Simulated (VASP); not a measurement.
# AgBr in VASP: single point with PBEsol

Aim: the single point of AgBr with PBEsol.

Everything below comes from runs of VASP 6.6.1. Logs are shortened: lines on timing, memory, paths and dates and some standing lists are left out, and cuts for length are marked.

### 1 The cell of the first run

The cell holds a wire with vacuum, 2 atoms: a = 9.000 Å, b = 9.300 Å, c = 5.108 Å, α = 90.00°, β = 90.00°, γ = 90.00°.

### 2 Single point, PBEsol, collinear spin, ferromagnetic start

The input, INCAR:

```
ALGO = Normal
EDIFF = 1E-6
ENCUT = 400
GGA = PS
GGA_COMPAT = False
ISIF = 2
ISMEAR = 0
ISPIN = 2
LASPH = True
LCHARG = False
LMAXMIX = 4
LORBIT = 11
LREAL = False
LWAVE = False
MAGMOM = 0.5 0.5
NBANDS = 20
NELM = 200
PREC = Accurate
SIGMA = 0.05
```

The input, KPOINTS:

```
k-points
0
Gamma
  1 1 13
```

The input, POSCAR:

```
AgBr
1.0
    9.0000000000      0.0000000000      0.0000000000
    0.0000000000      9.3000000000      0.0000000000
    0.0000000000      0.0000000000      5.1078325593
Ag Br
1 1
Direct
    0.5000000000      0.5000000000      0.0000000000
    0.5000000000      0.5000000000      0.4650000000
```

Potentials or basis: VASP PAW PBE potentials, release 64 (Ag, Br).

Command:

```sh
$ cat potpaw_PBE.64/Ag/POTCAR potpaw_PBE.64/Br/POTCAR > POTCAR
$ mpirun -np 1 vasp_std > vasp.out
```

OUTCAR:

```text
EDIFF = 1E-6
   ENCUT = 400
   GGA = PS
   ISIF = 2
   ISMEAR = 0
   ISPIN = 2
   LASPH = True
   LORBIT = 11
   LREAL = False
   NELM = 200
   PREC = Accurate

 ion  position               nearest neighbor table
   1  0.500  0.500  0.000-   2 2.38   2 2.73
   2  0.500  0.500  0.465-   1 2.38   1 2.73

  LATTYP: Found a simple orthorhombic cell.
 ALAT       =     5.1078325593
 B/A-ratio  =     1.7619998102
 C/A-ratio  =     1.8207331372

  Lattice vectors:

 A1 = (   0.0000000000,   0.0000000000,   5.1078325593)
 A2 = (   9.0000000000,   0.0000000000,   0.0000000000)
 A3 = (   0.0000000000,   9.3000000000,   0.0000000000)

Analysis of symmetry for initial positions (statically):
=====================================================================
 Subroutine PRICEL returns:
 Original cell was already a primitive cell.

 Routine SETGRP: Setting up the symmetry group for a
 simple orthorhombic supercell.

 Subroutine GETGRP returns: Found  4 space group operations
 (whereof  4 operations were pure point group operations)
 out of a pool of  8 trial point group operations.

The static configuration has the point symmetry C_2v.

Analysis of symmetry for dynamics (positions and initial velocities):
=====================================================================
 Subroutine PRICEL returns:
 Original cell was already a primitive cell.

 Routine SETGRP: Setting up the symmetry group for a
 simple orthorhombic supercell.

 Subroutine GETGRP returns: Found  4 space group operations
 (whereof  4 operations were pure point group operations)
 out of a pool of  8 trial point group operations.

The dynamic configuration has the point symmetry C_2v.

Analysis of structural, dynamic, and magnetic symmetry:
=====================================================================
 Subroutine PRICEL returns:
 Original cell was already a primitive cell.

 Routine SETGRP: Setting up the symmetry group for a
 simple orthorhombic supercell.

 Subroutine GETGRP returns: Found  4 space group operations
 (whereof  4 operations were pure point group operations)
 out of a pool of  8 trial point group operations.

The overall configuration has the point symmetry C_2v.

 Subroutine INISYM returns: Found  4 space group operations
 (whereof  4 operations are pure point group operations),
 and found     1 'primitive' translations

[... 98 lines left out ...]
  Fermi-wavevector in a.u.,A,eV,Ry     =   0.569523  1.076243  4.413145  0.324357
  Thomas-Fermi vector in A             =   1.609199
   LORBIT       =     11    0 simple, 1 ext, 2 COOP (PROOUT), +10 PAW based schemes
   GGA     = PS    functional components
   LHFCALC =     F    Hartree Fock is set to
   AEXX    =    0.0000 exact exchange contribution
   IVDW    =     0    specifies the selected vdW correction
   LEPSILON=     F    determine dielectric tensor
   LRPA    =     F    only Hartree local field effects (RPA)
 spin polarized calculation
 Gauss-broadening in eV      SIGMA  =   0.05
  energy-cutoff  :      400.00
  volume of cell :      427.53
 maximum number of plane-waves:      7779
 NGX is ok and might be reduce to    60
   NGX = 29   NGY = 31   NGZ = 17

 number of electron      17.9999998 magnetization      -0.0002726

 number of electron      17.9999998 magnetization       0.0000019

 Free energy of the ion-electron system (eV)
  ---------------------------------------------------
  ext. energy  EPLUGINS =         0.00000000
  ---------------------------------------------------
  free energy    TOTEN  =        -4.70912879 eV

  energy without entropy =       -4.70912879  energy(sigma->0) =       -4.70912879

 E-fermi :  -5.2438     XC(G=0):  -2.0612

 val. band max:       -5.4790581140   @ k =   0.0000   0.0000   0.4615
 cond. band min:      -3.1684549812   @ k =   0.0000   0.0000   0.0000
 fundamental gap:      2.3106031328
 Fermi energy:        -5.2438247106

 spin component 1

 k-point     1 :       0.0000    0.0000    0.0000
  band No.  band energies     occupation
      1     -18.7455      1.00000
      2      -8.0934      1.00000
      3      -7.7910      1.00000
      4      -7.7909      1.00000
      5      -7.4569      1.00000
      6      -7.4568      1.00000
[... 137 lines left out ...]
      6      -7.4535      1.00000
[... 12 lines left out ...]
     19       3.5445      0.00000
     20       3.7425      0.00000
 Fermi energy:        -5.2438247106

 spin component 2

 k-point     1 :       0.0000    0.0000    0.0000
  band No.  band energies     occupation
      1     -18.7455      1.00000
      2      -8.0934      1.00000
      3      -7.7910      1.00000
      4      -7.7909      1.00000
      5      -7.4569      1.00000
      6      -7.4568      1.00000
[... 150 lines left out ...]
     19       3.5554      0.00000
     20       3.7428      0.00000

------------------------ aborting loop because EDIFF is reached ----------------------------------------

  FORCE on cell =-STRESS in cart. coord.  units (eV):
  Direction    XX          YY          ZZ          XY          YZ          ZX
  --------------------------------------------------------------------------------------
  -------------------------------------------------------------------------------------
  Total       -0.0561339     -0.0566531     -1.8492514      0.0000000      0.0000000      0.0000000
  in kB       -0.2103651     -0.2123110     -6.9301786      0.0000000      0.0000000      0.0000000
  external PRESSURE =      -2.4509515 kB  Pullay stress =       0.0000000 kB

 VOLUME and BASIS-vectors are now :
 -----------------------------------------------------------------------------
  energy-cutoff  :      400.00
  volume of cell :      427.53
      direct lattice vectors                 reciprocal lattice vectors
     9.000000000  0.000000000  0.000000000     0.111111111  0.000000000  0.000000000
     0.000000000  9.300000000  0.000000000     0.000000000  0.107526882  0.000000000
     0.000000000  0.000000000  5.107832559     0.000000000  0.000000000  0.195777757

 POSITION                                       TOTAL-FORCE (eV/Angst)
 -----------------------------------------------------------------------------------
      4.50000      4.65000      0.00000         0.000000      0.000000     -1.384945
      4.50000      4.65000      2.37514         0.000000      0.000000      1.384945
 -----------------------------------------------------------------------------------
    total drift:                                0.000000      0.000000      0.000125

  FREE ENERGIE OF THE ION-ELECTRON SYSTEM (eV)
  ---------------------------------------------------
  free  energy   TOTEN  =        -4.7091287852 eV

  energy  without entropy=       -4.7091287852  energy(sigma->0) =       -4.70912879

 total charge

# of ion       s       p       d       tot
------------------------------------------
    1        0.283   0.141   9.330   9.755
    2        1.586   3.232   0.023   4.841
--------------------------------------------------
tot          1.868   3.373   9.354  14.595

 magnetization (x)

# of ion       s       p       d       tot
------------------------------------------
    1       -0.000  -0.000   0.000  -0.000
    2       -0.000  -0.000  -0.000  -0.000
--------------------------------------------------
tot         -0.000  -0.000  -0.000  -0.000
```

OSZICAR:

```text
N       E                     dE             d eps       ncg     rms          rms(c)
DAV:   1     0.115205197240E+03    0.11521E+03   -0.41632E+03   560   0.469E+02
[... 14 lines left out ...]
DAV:  16    -0.470905859470E+01   -0.46321E-04   -0.31123E-06   592   0.524E-03    0.282E-03
DAV:  17    -0.470909157076E+01   -0.32976E-04   -0.20800E-06   604   0.460E-03    0.217E-03
DAV:  18    -0.470910834680E+01   -0.16776E-04   -0.78843E-07   556   0.294E-03    0.110E-03
DAV:  19    -0.470911759453E+01   -0.92477E-05   -0.41226E-07   504   0.190E-03    0.751E-04
DAV:  20    -0.470912683783E+01   -0.92433E-05   -0.36109E-07   492   0.168E-03    0.442E-04
DAV:  21    -0.470912835505E+01   -0.15172E-05   -0.90982E-08   464   0.773E-04    0.176E-04
DAV:  22    -0.470912878516E+01   -0.43011E-06   -0.21301E-08   500   0.399E-04
   1 F= -.47091288E+01 E0= -.47091288E+01  d E =-.207253E-11  mag=    -0.0000
```

Wall time 97 s (1 thread of Intel Xeon Platinum 8488C (Sapphire Rapids), shared host); peak memory 0.47 GiB.

Results:

```
Free energy                                           : -4.7091 eV
Largest force                                         : 1.385 eV/Å
Band gap on the k mesh                                : 2.31 eV, indirect (least direct gap 3.09 eV)
Net moment                                            : 0.00 μB per cell
Valence electrons inside the program's atomic spheres : Ag 9.76; Br 4.84
```

Forces on the atoms (eV/Å):
```
Ag   0.000  0.000 -1.385
Br   0.000  0.000  1.385
```

Levels at points of the mesh, in eV from the valence-band top:
Spin up:
| k point | band 5 | band 6 | band 7 | band 8 | band 9 | band 10 | band 11 | band 12 | band 13 | band 14 |
| --- | --- | --- | --- | --- | --- | --- | --- | --- | --- | --- |
| (0.00, 0.00, 0.00) | -1.98 | -1.98 | -1.57 | -0.78 | -0.78 | 2.31 | 6.08 | 6.39 | 6.44 | 7.12 |
Spin down:
```tsv
k point	band 6	band 7	band 8	band 9	band 10	band 11	band 12	band 13
(0.00, 0.00, 0.00)	-1.98	-1.57	-0.78	-0.78	2.31	6.09	6.39	6.44
```

Caveat: the PAW data sets were made with another functional, which shifts forces and pressure a little.
